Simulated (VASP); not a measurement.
# CdS (P6_3mc) in VASP: single point with LDA

Aim: the single point of CdS with LDA.

Program: VASP 6.6.1. These are calculated values, not measurements. Logs are shortened: lines on timing, memory, paths and dates and some standing lists are left out, and cuts for length are marked.

### Step 1. The cell of the first run

It takes space group P6_3mc (No. 186, hexagonal). The conventional cell has a = 4.074 Å, b = 4.074 Å, c = 6.637 Å, α = 90.00°, β = 90.00°, γ = 120.00°. Cd (site symmetry 3m) has 4 S at 2.49 to 2.50 Å within 3.3 Å. Within 3.3 Å of S (site symmetry 3m) lie 4 Cd at 2.49 to 2.50 Å.

### Step 2. Single point, LDA

The input, INCAR:

```
ALGO     = Normal         # electronic algorithm
EDIFF    = 1E-6           # SCF threshold, eV
ENCUT    = 500            # plane-wave cutoff, eV
GGA      = CA             # functional
GGA_COMPAT= F            
ISIF     = 2              # what is computed and relaxed
ISMEAR   = 0              # smearing method
LASPH    = T              # aspherical terms in the spheres
LCHARG   = F              # write CHGCAR
LREAL    = F              # projectors in reciprocal space
LWAVE    = F              # write WAVECAR
NBANDS   = 26             # bands
NELM     = 120            # most SCF steps
PREC     = Accurate       # precision mode
SIGMA    = 0.02           # smearing width, eV
```

The input, KPOINTS:

```
k-points
0
Gamma
  6 6 4
```

The input, POSCAR:

```
CdS
1.0
    4.0741186539      0.0000000000      0.0000000000
   -2.0370593269      3.5282902523      0.0000000000
    0.0000000000      0.0000000000      6.6369007832
Cd S
2 2
Direct
    0.3333333333      0.6666666667      0.0004383267
    0.6666666667      0.3333333333      0.5004383267
    0.3333333333      0.6666666667      0.3765616733
    0.6666666667      0.3333333333      0.8765616733
```

Potentials or basis: VASP PAW LDA potentials, release 64 (Cd, S).

Run with:

```
$ cat potpaw_LDA.64/Cd/POTCAR potpaw_LDA.64/S/POTCAR > POTCAR
$ mpirun -np 1 vasp_std > vasp.out
```

OUTCAR:

```text
EDIFF = 1E-6
   ENCUT = 500
   GGA = CA
   ISIF = 2
   ISMEAR = 0
   LASPH = T
   LREAL = F
   NELM = 120
   PREC = Accurate

 ion  position               nearest neighbor table
   1  0.333  0.667  0.000-   4 2.49   4 2.49   4 2.49   3 2.50
   2  0.667  0.333  0.500-   3 2.49   3 2.49   3 2.49   4 2.50
   3  0.333  0.667  0.377-   2 2.49   2 2.49   2 2.49   1 2.50
   4  0.667  0.333  0.877-   1 2.49   1 2.49   1 2.49   2 2.50

  LATTYP: Found a hexagonal cell.
 ALAT       =     4.0741186539
 C/A-ratio  =     1.6290396395

  Lattice vectors:

 A1 = (   4.0741186539,   0.0000000000,   0.0000000000)
 A2 = (  -2.0370593269,   3.5282902523,   0.0000000000)
 A3 = (   0.0000000000,   0.0000000000,   6.6369007832)

Analysis of symmetry for initial positions (statically):
=====================================================================
 Subroutine PRICEL returns:
 Original cell was already a primitive cell.

 Routine SETGRP: Setting up the symmetry group for a
 hexagonal supercell.

 Subroutine GETGRP returns: Found 12 space group operations
 (whereof  6 operations were pure point group operations)
 out of a pool of 24 trial point group operations.

The static configuration has the point symmetry C_3v.
 The point group associated with its full space group is C_6v.

Analysis of symmetry for dynamics (positions and initial velocities):
=====================================================================
 Subroutine PRICEL returns:
 Original cell was already a primitive cell.

 Routine SETGRP: Setting up the symmetry group for a
 hexagonal supercell.

 Subroutine GETGRP returns: Found 12 space group operations
 (whereof  6 operations were pure point group operations)
 out of a pool of 24 trial point group operations.

The dynamic configuration has the point symmetry C_3v.
 The point group associated with its full space group is C_6v.

 Subroutine INISYM returns: Found 12 space group operations
 (whereof  6 operations are pure point group operations),
 and found     1 'primitive' translations

----------------------------------------------------------------------------------------

                                     Primitive cell

  volume of cell :      95.4033

  direct lattice vectors                    reciprocal lattice vectors
     4.074118654  0.000000000  0.000000000     0.245451860  0.141711697  0.000000000
    -2.037059327  3.528290252  0.000000000     0.000000000  0.283423394  0.000000000
     0.000000000  0.000000000  6.636900783     0.000000000  0.000000000  0.150672736

  length of vectors
     4.074118654  4.074118654  6.636900783     0.283423394  0.283423394  0.150672736

  position of ions in fractional coordinates (direct lattice)
     0.333333333  0.666666667  0.000438327
     0.666666667  0.333333333  0.500438327
     0.333333333  0.666666667  0.376561673
     0.666666667  0.333333333  0.876561673

  ion indices of the primitive-cell ions
   primitive index   ion index
                 1           1
                 2           2
                 3           3
                 4           4

----------------------------------------------------------------------------------------

 KPOINTS: k-points

Automatic generation of k-mesh.
 Grid dimensions read from file:
 generate k-points for:    6    6    4

 Generating k-lattice:

  Cartesian coordinates                     Fractional coordinates (reciprocal lattice)
     0.040908643  0.023618616  0.000000000     0.166666667  0.000000000  0.000000000
     0.000000000  0.047237232  0.000000000     0.000000000  0.166666667  0.000000000
     0.000000000  0.000000000  0.037668184     0.000000000  0.000000000  0.250000000

  Length of vectors
     0.047237232  0.047237232  0.037668184

  Shift w.r.t. Gamma in fractional coordinates (k-lattice)
     0.000000000  0.000000000  0.000000000

 Subroutine IBZKPT returns following result:
 ===========================================

 Found     21 irreducible k-points:

 Following reciprocal coordinates:
            Coordinates               Weight
  0.000000  0.000000  0.000000      1.000000
  0.166667 -0.000000  0.000000      6.000000
  0.333333  0.000000  0.000000      6.000000
  0.500000  0.000000  0.000000      3.000000
  0.166667  0.166667  0.000000      6.000000
  0.333333  0.166667  0.000000     12.000000
[... 13 lines left out ...]
  0.333333  0.166667  0.500000     12.000000
  0.333333  0.333333  0.500000      2.000000
   k-points           NKPTS =     21   k-points in BZ     NKDIM =     21   number of bands    NBANDS=     26
   number of dos      NEDOS =    301   number of ions     NIONS =      4
   total plane-waves  NPLWV =  43200
   dimension x,y,z NGX =    30 NGY =   30 NGZ =   48
   dimension x,y,z NGXF=    60 NGYF=   60 NGZF=   96
   ions per type =               2   2
   NGX,Y,Z   is equivalent  to a cutoff of  12.24, 12.24, 12.02 a.u.
   NGXF,Y,Z  is equivalent  to a cutoff of  24.48, 24.48, 24.05 a.u.
 SYSTEM =  unknown system
   PREC   = accura    normal or accurate (medium, high low for compatibility)
   ISTART =      0    job   : 0-new  1-cont  2-samecut
   ICHARG =      2    charge: 1-file 2-atom 10-const
   ISPIN  =      1    spin polarized calculation?
   LNONCOLLINEAR =      F non collinear calculations
   LSORBIT =      F    spin-orbit coupling
   LASPH  =      T    aspherical Exc in radial PAW
   ENCUT  =  500.0 eV  36.75 Ry    6.06 a.u.   7.43  7.43 12.10*2*pi/ulx,y,z
   NELM   =    120;   NELMIN=  2; NELMDL= -5     # of ELM steps
   EDIFF  = 0.1E-05   stopping-criterion for ELM
   LREAL  =      F    real-space projection
   EDIFFG = 0.1E-04   stopping-criterion for IOM
   NSW    =      0    number of steps for IOM
   IBRION =     -1    ionic relax: 0-MD 1-quasi-New 2-CG
   NFREE  =      0    steps in history (QN), initial steepest desc. (CG)
   ISIF   =      2    stress and relaxation
   ISYM   =      2    0-nonsym 1-usesym 2-fastsym
   POTIM  = 0.5000    time-step for ionic-motion
   TEBEG  =    0.0;   TEEND  =   0.0 temperature during run
   PSTRESS=    0.0 pullay stress
   NELECT =      36.0000    total number of electrons
   NUPDOWN=      -1.0000    fix difference up-down
   EMIN   =  10.00;   EMAX   =-10.00  energy-range for DOS
   EFERMI =   0.00;   METHOD = LEGACY
   ISMEAR =     0;   SIGMA  =   0.02  broadening in eV -4-tet -1-fermi 0-gaus
   EFERMI_NEDOS =   21; number of points for ismear=-14 and -15
   IALGO  =     38    algorithm
   IMIX   =      4    mixing-type and parameters
     AMIX     =   0.40;   BMIX     =  1.00
     AMIX_MAG =   1.60;   BMIX_MAG =  1.00
  volume/ion in A,a.u.               =      23.85       160.95
  Fermi-wavevector in a.u.,A,eV,Ry     =   1.183009  2.235562 19.041480  1.399509
  Thomas-Fermi vector in A             =   2.319251
   LORBIT       =      0    0 simple, 1 ext, 2 COOP (PROOUT), +10 PAW based schemes
   GGA     = CA    functional components
   LHFCALC =     F    Hartree Fock is set to
   AEXX    =    0.0000 exact exchange contribution
   IVDW    =     0    specifies the selected vdW correction
   LEPSILON=     F    determine dielectric tensor
   LRPA    =     F    only Hartree local field effects (RPA)
 non-spin polarized calculation
 Gauss-broadening in eV      SIGMA  =   0.02
  energy-cutoff  :      500.00
  volume of cell :       95.40
 maximum number of plane-waves:      2442
 NGX is ok and might be reduce to    30

 number of electron      36.0000011 magnetization

 Free energy of the ion-electron system (eV)
  ---------------------------------------------------
  ext. energy  EPLUGINS =         0.00000000
  ---------------------------------------------------
  free energy    TOTEN  =       -14.81447954 eV

  energy without entropy =      -14.81447954  energy(sigma->0) =      -14.81447954

 E-fermi :   1.5835     XC(G=0):  -9.7598

 val. band max:        1.4818607269   @ k =   0.0000   0.0000   0.0000
 cond. band min:       2.5373532155   @ k =   0.0000   0.0000   0.0000
 fundamental gap:      1.0554924886
 Fermi energy:         1.5835253704

 k-point     1 :       0.0000    0.0000    0.0000
  band No.  band energies     occupation
      1     -11.1326      2.00000
      2     -10.6440      2.00000
      3      -6.4382      2.00000
      4      -6.4273      2.00000
      5      -6.4273      2.00000
      6      -6.3335      2.00000
[... 18 lines left out ...]
     25       8.9412      0.00000
     26       9.0723      0.00000

 k-point     2 :       0.1667   -0.0000    0.0000
  band No.  band energies     occupation
      1     -11.0250      2.00000
      2     -10.5978      2.00000
      3      -6.4031      2.00000
      4      -6.3852      2.00000
      5      -6.3561      2.00000
      6      -6.2819      2.00000
[... 18 lines left out ...]
     25       8.8820      0.00000
     26       9.5506      0.00000

 k-point     3 :       0.3333    0.0000    0.0000
  band No.  band energies     occupation
      1     -10.7921      2.00000
      2     -10.5207      2.00000
      3      -6.3431      2.00000
      4      -6.3215      2.00000
      5      -6.1949      2.00000
      6      -6.1483      2.00000
[... 18 lines left out ...]
     25       9.6422      0.00000
     26      10.2807      0.00000

 k-point     4 :       0.5000    0.0000    0.0000
  band No.  band energies     occupation
      1     -10.6548      2.00000
      2     -10.5025      2.00000
      3      -6.3276      2.00000
      4      -6.3027      2.00000
      5      -6.1025      2.00000
      6      -6.0895      2.00000
[... 18 lines left out ...]
     25       9.6938      0.00000
     26      11.6103      0.00000
[... 409 lines left out ...]
      1     -10.6850      2.00000
      2     -10.6850      2.00000
      3      -6.2911      2.00000
      4      -6.2911      2.00000
      5      -6.2613      2.00000
      6      -6.2613      2.00000
[... 18 lines left out ...]
     25       9.3503      0.00000
     26       9.3503      0.00000

 k-point    20 :       0.3333    0.1667    0.5000
  band No.  band energies     occupation
      1     -10.5669      2.00000
      2     -10.5669      2.00000
      3      -6.2649      2.00000
      4      -6.2649      2.00000
      5      -6.2039      2.00000
      6      -6.2039      2.00000
[... 18 lines left out ...]
     25       9.8435      0.00000
     26       9.8435      0.00000

 k-point    21 :       0.3333    0.3333    0.5000
  band No.  band energies     occupation
      1     -10.5291      2.00000
      2     -10.5291      2.00000
      3      -6.2264      2.00000
      4      -6.2264      2.00000
      5      -6.2067      2.00000
      6      -6.2067      2.00000
[... 18 lines left out ...]
     25      10.6475      0.00000
     26      10.6475      0.00000

------------------------ aborting loop because EDIFF is reached ----------------------------------------

  FORCE on cell =-STRESS in cart. coord.  units (eV):
  Direction    XX          YY          ZZ          XY          YZ          ZX
  --------------------------------------------------------------------------------------
  -------------------------------------------------------------------------------------
  Total        0.3235582      0.3235582      0.3267769      0.0000000      0.0000000      0.0000000
  in kB        5.4337497      5.4337497      5.4878041      0.0000000      0.0000000      0.0000000
  external PRESSURE =       5.4517678 kB  Pullay stress =       0.0000000 kB

 VOLUME and BASIS-vectors are now :
 -----------------------------------------------------------------------------
  energy-cutoff  :      500.00
  volume of cell :       95.40
      direct lattice vectors                 reciprocal lattice vectors
     4.074118654  0.000000000  0.000000000     0.245451860  0.141711697  0.000000000
    -2.037059327  3.528290252  0.000000000     0.000000000  0.283423394  0.000000000
     0.000000000  0.000000000  6.636900783     0.000000000  0.000000000  0.150672736

 POSITION                                       TOTAL-FORCE (eV/Angst)
 -----------------------------------------------------------------------------------
     -0.00000      2.35219      0.00291        -0.000000      0.000000      0.001294
      2.03706      1.17610      3.32136         0.000000      0.000000      0.001294
     -0.00000      2.35219      2.49920        -0.000000      0.000000     -0.001294
      2.03706      1.17610      5.81765         0.000000     -0.000000     -0.001294
 -----------------------------------------------------------------------------------
    total drift:                               -0.000000      0.000000      0.000225

  FREE ENERGIE OF THE ION-ELECTRON SYSTEM (eV)
  ---------------------------------------------------
  free  energy   TOTEN  =       -14.8144795409 eV

  energy  without entropy=      -14.8144795409  energy(sigma->0) =      -14.81447954
```

Wall time 62 s (1 thread of Intel Xeon 8481C, shared host); peak memory 0.19 GiB.

What came out:

```yaml
Free_energy: -14.8145 eV
Pressure: 0.5 GPa
Band_gap_on_the_k_mesh: 1.06 eV
```
